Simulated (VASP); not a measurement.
LaNbF3:

```
La Nb F
1.0
     4.17514    0.00000    0.00000
     0.00000    4.17514    0.00000
     0.00000    0.00000    4.17514
La Nb F
1 1 3
Direct
  0.50000 0.50000 0.50000
  0.00000 0.00000 0.00000
  0.00000 0.50000 0.00000
  0.00000 0.00000 0.50000
  0.50000 0.00000 0.00000
```

The cell was generated, and may not be a known phase.

```yaml
Program: VASP 6.6.1
Task: relaxation of cell and atoms
Functional: PBE
Potentials_or_basis: VASP PAW PBE potentials, release 64 (La, Nb_sv, F)
Cutoff: 600 eV
k_mesh: 4 × 4 × 4
Occupations: gaussian, width 0.2 eV
Spin: no spin polarisation
```

At the start: pressure 12.3 GPa; volume 14.56 Å³/atom.

Problem. Where does the relaxation end?

Solution. Over 3 steps the energy falls by 64.7 meV/atom and the volume is 16.42 Å³/atom (+12.8 %); space group Pm-3m (No. 221, to 0.1 Å) before and after.

The path:
```tsv
step	energy change (eV)	largest force (eV/Å)	pressure (GPa)	volume (Å³)
1	0.0000	0.0000	12.30	72.78
2	-0.2980	0.0000	-2.60	85.20
3	-0.3236	0.0000	0.04	82.11
```

Final structure:
```xyz
5
Lattice="4.3464 0.0000 0.0000 0.0000 4.3464 0.0000 0.0000 0.0000 4.3464" Properties=species:S:1:pos:R:3 pbc="T T T"
La    2.1732    2.1732    2.1732
Nb    0.0000    0.0000    0.0000
F     0.0000    2.1732    0.0000
F     0.0000    0.0000    2.1732
F     2.1732    0.0000    0.0000
```

Caveat: the k points lie up to 0.36 Å⁻¹ apart in the final cell, too coarse for converged energies and pressures of a metal; an odd number of electrons without spin polarisation forces a metal; a magnetic or distorted state may lie lower.

The PBE cell relaxation behind this (5 atoms in its input) needed 3.2 min of wall time on one MPI rank of Intel Xeon 8481C. The command was `mpirun -np 1 vasp_std > vasp.out`. The host was shared with other jobs.
